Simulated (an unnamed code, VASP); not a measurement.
Ga3Se in VASP and in the unnamed code

```
Ga Se
1.0
     4.52257    0.00000    0.00000
     0.00000    4.52257    0.00000
     0.00000    0.00000    4.52257
Ga Se
3 1
Cartesian
  2.2613 0.0000 0.0000
  0.0000 2.2613 0.0000
  0.0000 0.0000 2.2613
  2.2613 2.2613 2.2613
```

Alike in both runs: task single point; functional PBE; k mesh 4 × 4 × 4; occupations gaussian, width 0.1 eV; no spin polarisation.

|  | VASP | unnamed code |
| --- | --- | --- |
| version | VASP 6.6.1 | unnamed code |
| potentials or method | VASP PAW PBE potentials, release 64 (Ga_d, Se) | scalar-relativistic, plane waves, PAW |
| plane-wave cutoff (eV) | 520 | 420 |
| valence electrons in the cell | 45 | 55 |

The unnamed code gave:

```
gap on the k mesh at the Fermi level (eV) : none
pressure (GPa)                            : -2.3
```

Task: Estimate VASP's values.

Result: gap on the k mesh at the Fermi level (eV): none; pressure (GPa): -2.2.

A gap of «none» marks a metal or a gap that the smearing closes. VASP's potentials hold 45 valence electrons a cell and the unnamed code's 55, so a difference there can come from the potentials and not from the codes.

How long it took:

|  | VASP | unnamed code |
| --- | --- | --- |
| wall time | not given | 1.1 s |
| run on | 1 core | 1 thread |
| processor | Intel Xeon 8259CL | Intel Xeon 6975P-C (Granite Rapids) |
| launch command | `mpirun -np 1 vasp_std > vasp.out` | `dft run input.yaml --threads 1 --pin off --max-ram 2560MiB --backend cpu --events-out ev --progress --plain --runs-dir out` |

Each run was timed once on a host shared with other jobs, which can slow it. A time includes anything else that the run computed. The unnamed code was a development build.
